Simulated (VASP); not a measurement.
# CdI2 (P1) in VASP: single point with PBE

Aim: the single point of CdI2 with PBE.

Program: VASP 6.6.1. These are calculated values, not measurements. Logs are shortened: lines on timing, memory, paths and dates and some standing lists are left out, and cuts for length are marked.

## Step 1: The cell of the first run

The typed cell holds 24 atoms: a = 8.488 Å, b = 8.488 Å, c = 13.718 Å, α = 90.00°, β = 90.00°, γ = 120.00°.

## Step 2: Single point, PBE (atoms moved at random)

Contents of INCAR:

```
ALGO = Normal
EDIFF = 1E-6
EFERMI = MIDGAP
ENCUT = 320
GGA = PE
GGA_COMPAT = F
ISIF = 2
ISMEAR = 0
ISYM = 0
LASPH = T
LCHARG = F
LREAL = Auto
LWAVE = F
NELM = 120
NSIM = 4
PREC = Normal
ROPT = -0.00025 -0.00025
SIGMA = 0.03
```

Contents of KPOINTS:

```
k-points
0
Gamma
  1 1 1
```

Contents of POSCAR:

```
CdI2
1.0
    8.4880000000      0.0000000000      0.0000000000
   -4.2440000000      7.3508236274      0.0000000000
    0.0000000000      0.0000000000     13.7180000000
I Cd
16 8
Direct
    0.3319650000      0.1739620000      0.3732640000
    0.3366520000      0.1658700000      0.8742210000
    0.3392380000      0.6731410000      0.3754940000
    0.3356980000      0.6718970000      0.8741570000
    0.8340250000      0.1651290000      0.3752750000
    0.8343590000      0.1610830000      0.8769850000
    0.8300700000      0.6605870000      0.3749620000
    0.8347710000      0.6673280000      0.8725650000
    0.1698210000      0.3365130000      0.1244140000
    0.1655880000      0.3291300000      0.6251010000
    0.1662170000      0.8379290000      0.1259190000
    0.1686370000      0.8306500000      0.6251400000
    0.6644220000      0.3334240000      0.1254580000
    0.6726850000      0.3354630000      0.6212400000
    0.6644640000      0.8302160000      0.1259550000
    0.6681860000      0.8270650000      0.6238000000
   -0.0016860000      0.0000290000     -0.0007430000
   -0.0009460000     -0.0035040000      0.5008280000
   -0.0015690000      0.4949170000      0.0011580000
   -0.0067370000      0.4936530000      0.4988780000
    0.4964890000     -0.0017790000      0.0012400000
    0.4906510000     -0.0035280000      0.5006990000
    0.4976410000      0.4932130000      0.0015920000
    0.5052570000      0.5010670000      0.4985210000
```

Potentials or basis: VASP PAW PBE potentials, release 64 (I, Cd).

Command:

```bash
$ cat potpaw_PBE.64/I/POTCAR potpaw_PBE.64/Cd/POTCAR > POTCAR
$ mpirun -np 8 vasp_std > vasp.out
```

OUTCAR:

```text
EDIFF = 1E-6
   EFERMI = MIDGAP
   ENCUT = 320
   GGA = PE
   ISIF = 2
   ISMEAR = 0
   ISYM = 0
   LASPH = T
   LREAL = Auto
   NELM = 120
   PREC = Normal

 Found      1 irreducible k-points:

 Following reciprocal coordinates:
            Coordinates               Weight
  0.000000  0.000000  0.000000      1.000000
   k-points           NKPTS =      1   k-points in BZ     NKDIM =      1   number of bands    NBANDS=    128
   number of dos      NEDOS =    301   number of ions     NIONS =     24
   total plane-waves  NPLWV =  96000
   dimension x,y,z NGX =    40 NGY =   40 NGZ =   60
   dimension x,y,z NGXF=    80 NGYF=   80 NGZF=  120
   ions per type =              16   8
   NGX,Y,Z   is equivalent  to a cutoff of   7.83,  7.83,  7.27 a.u.
   NGXF,Y,Z  is equivalent  to a cutoff of  15.67, 15.67, 14.54 a.u.
 SYSTEM =  unknown system
   PREC   = normal    normal or accurate (medium, high low for compatibility)
   ISTART =      0    job   : 0-new  1-cont  2-samecut
   ICHARG =      2    charge: 1-file 2-atom 10-const
   ISPIN  =      1    spin polarized calculation?
   LNONCOLLINEAR =      F non collinear calculations
   LSORBIT =      F    spin-orbit coupling
   LASPH  =      T    aspherical Exc in radial PAW
   ENCUT  =  320.0 eV  23.52 Ry    4.85 a.u.  12.38 12.38 20.01*2*pi/ulx,y,z
   NELM   =    120;   NELMIN=  2; NELMDL= -5     # of ELM steps
   EDIFF  = 0.1E-05   stopping-criterion for ELM
   LREAL  =      T    real-space projection
   EDIFFG = 0.1E-04   stopping-criterion for IOM
   NSW    =      0    number of steps for IOM
   IBRION =     -1    ionic relax: 0-MD 1-quasi-New 2-CG
   NFREE  =      0    steps in history (QN), initial steepest desc. (CG)
   ISIF   =      2    stress and relaxation
   ISYM   =      0    0-nonsym 1-usesym 2-fastsym
   POTIM  = 0.5000    time-step for ionic-motion
   TEBEG  =    0.0;   TEEND  =   0.0 temperature during run

   SCALEE = 1.0000    scale energy and forces
   PSTRESS=    0.0 pullay stress
   NELECT =     208.0000    total number of electrons
   NUPDOWN=      -1.0000    fix difference up-down
   EMIN   =  10.00;   EMAX   =-10.00  energy-range for DOS
   EFERMI =   0.00;   METHOD = MIDGAP
   ISMEAR =     0;   SIGMA  =   0.03  broadening in eV -4-tet -1-fermi 0-gaus
   EFERMI_NEDOS =   21; number of points for ismear=-14 and -15
   IALGO  =     38    algorithm
   IMIX   =      4    mixing-type and parameters
     AMIX     =   0.40;   BMIX     =  1.00
     AMIX_MAG =   1.60;   BMIX_MAG =  1.00
  volume/ion in A,a.u.               =      35.66       240.67
  Fermi-wavevector in a.u.,A,eV,Ry     =   1.021610  1.930563 14.200229  1.043687
  Thomas-Fermi vector in A             =   2.155244
   LORBIT       =      0    0 simple, 1 ext, 2 COOP (PROOUT), +10 PAW based schemes
   GGA     = PE    functional components
   LHFCALC =     F    Hartree Fock is set to
   AEXX    =    0.0000 exact exchange contribution
   IVDW    =     0    specifies the selected vdW correction
   LEPSILON=     F    determine dielectric tensor
   LRPA    =     F    only Hartree local field effects (RPA)

   CSHIFT  =0.1000    complex shift for real part using Kramers Kronig

   OMEGAMAX=  -1.0    maximum frequency
 non-spin polarized calculation
 Gauss-broadening in eV      SIGMA  =   0.03
  energy-cutoff  :      320.00
  volume of cell :      855.92
 maximum number of plane-waves:     11177
   NGX = 25   NGY = 25   NGZ = 41

 number of electron     208.0000189 magnetization

 Free energy of the ion-electron system (eV)
  ---------------------------------------------------
  ext. energy  EPLUGINS =         0.00000000
  ---------------------------------------------------
  free energy    TOTEN  =       -36.98822420 eV

  energy without entropy =      -36.98822420  energy(sigma->0) =      -36.98822420

 E-fermi :   3.2676     XC(G=0):  -8.5124

 val. band max:        2.1306381879   @ k =   0.0000   0.0000   0.0000
 cond. band min:       4.4045413237   @ k =   0.0000   0.0000   0.0000
 fundamental gap:      2.2739031358
 Fermi energy:         3.2675897558

 k-point     1 :       0.0000    0.0000    0.0000
  band No.  band energies     occupation
      1      -9.9850      2.00000
      2      -9.8119      2.00000
      3      -9.4981      2.00000
      4      -9.3967      2.00000
      5      -9.3900      2.00000
      6      -9.3660      2.00000
[... 108 lines left out ...]
    115       6.9978      0.00000
    116       7.0088      0.00000
 [bands above 116 left out]

------------------------ aborting loop because EDIFF is reached ----------------------------------------

  FORCE on cell =-STRESS in cart. coord.  units (eV):
  Direction    XX          YY          ZZ          XY          YZ          ZX
  --------------------------------------------------------------------------------------
  -------------------------------------------------------------------------------------
  Total       33.5840244     33.5342459      4.2855385      0.0731957      0.0362252     -0.1489025
  in kB       62.8653224     62.7721429      8.0220214      0.1370137      0.0678093     -0.2787279
  external PRESSURE =      44.5531622 kB  Pullay stress =       0.0000000 kB

 VOLUME and BASIS-vectors are now :
 -----------------------------------------------------------------------------
  energy-cutoff  :      320.00
  volume of cell :      855.92
      direct lattice vectors                 reciprocal lattice vectors
     8.488000000  0.000000000  0.000000000     0.117813384  0.068019589  0.000000000
    -4.244000000  7.350823627  0.000000000     0.000000000  0.136039177  0.000000000
     0.000000000  0.000000000 13.718000000     0.000000000  0.000000000  0.072896924

 POSITION                                       TOTAL-FORCE (eV/Angst)
 -----------------------------------------------------------------------------------
      2.07942      1.27876      5.12044        -0.003222     -0.131384     -0.222857
      2.15355      1.21928     11.99256        -0.048262      0.072962     -0.262931
      0.02264      4.94814      5.15103        -0.120067     -0.038709     -0.246150
     -0.00213      4.93900     11.99169        -0.025396     -0.131402     -0.147342
      6.37840      1.21383      5.14802        -0.014714     -0.084752     -0.248979
      6.39840      1.18409     12.03048        -0.048987      0.096096     -0.270100
[... 16 lines left out ...]
      2.13078      3.62552      0.02184         0.004423      0.200150     -0.188170
      2.16209      3.68326      6.83871        -0.205307     -0.043608      0.057969
 -----------------------------------------------------------------------------------
    total drift:                               -0.010841     -0.012779     -0.026734

  FREE ENERGIE OF THE ION-ELECTRON SYSTEM (eV)
  ---------------------------------------------------
  free  energy   TOTEN  =       -36.9882241986 eV

  energy  without entropy=      -36.9882241986  energy(sigma->0) =      -36.98822420
```

Wall time 18 s (8 MPI ranks of Intel Xeon Platinum 8488C (Sapphire Rapids), shared host); peak memory 0.15 GiB.

Results:

* Free energy: -36.9882 eV
* Pressure: 4.5 GPa
* Largest force: 0.495 eV/Å

Forces on the atoms (eV/Å):
```
I   -0.003 -0.131 -0.223
I   -0.048  0.073 -0.263
I   -0.120 -0.039 -0.246
I   -0.025 -0.131 -0.147
I   -0.015 -0.085 -0.249
I   -0.049  0.096 -0.270
I    0.143  0.122 -0.388
I    0.026 -0.125 -0.103
I   -0.091 -0.025  0.302
I    0.006  0.048  0.216
I   -0.045 -0.068  0.218
I   -0.048  0.051  0.280
I    0.146 -0.034  0.284
I   -0.111 -0.195  0.441
I    0.012  0.013  0.215
I   -0.073  0.069  0.305
Cd   0.069 -0.124  0.047
Cd   0.000  0.066 -0.034
Cd  -0.044  0.171 -0.114
Cd   0.273  0.077 -0.057
Cd   0.049 -0.056  0.003
Cd   0.152  0.071 -0.086
Cd   0.004  0.200 -0.188
Cd  -0.205 -0.044  0.058
```

Stress tensor (GPa, compression positive):
```
 6.29  0.01 -0.03
 0.01  6.28  0.01
-0.03  0.01  0.80
```

Levels at points of the mesh, in eV from the Fermi level:
```
           k point  band 101  band 102  band 103  band 104  band 105  band 106  band 107  band 108
(0.00, 0.00, 0.00)     -1.25     -1.24     -1.14     -1.14      1.14      1.16      1.20      1.28
```

Caveat: the k points lie up to 0.85 Å⁻¹ apart; the cell differs from its parent crystal (atoms moved at random); the cutoff is under 1.25 times the usual one of these potentials, so pressure, stress and relaxed cells hold a basis-set (Pulay) error; spin-orbit coupling is left out, which moves the levels of the heavy elements.
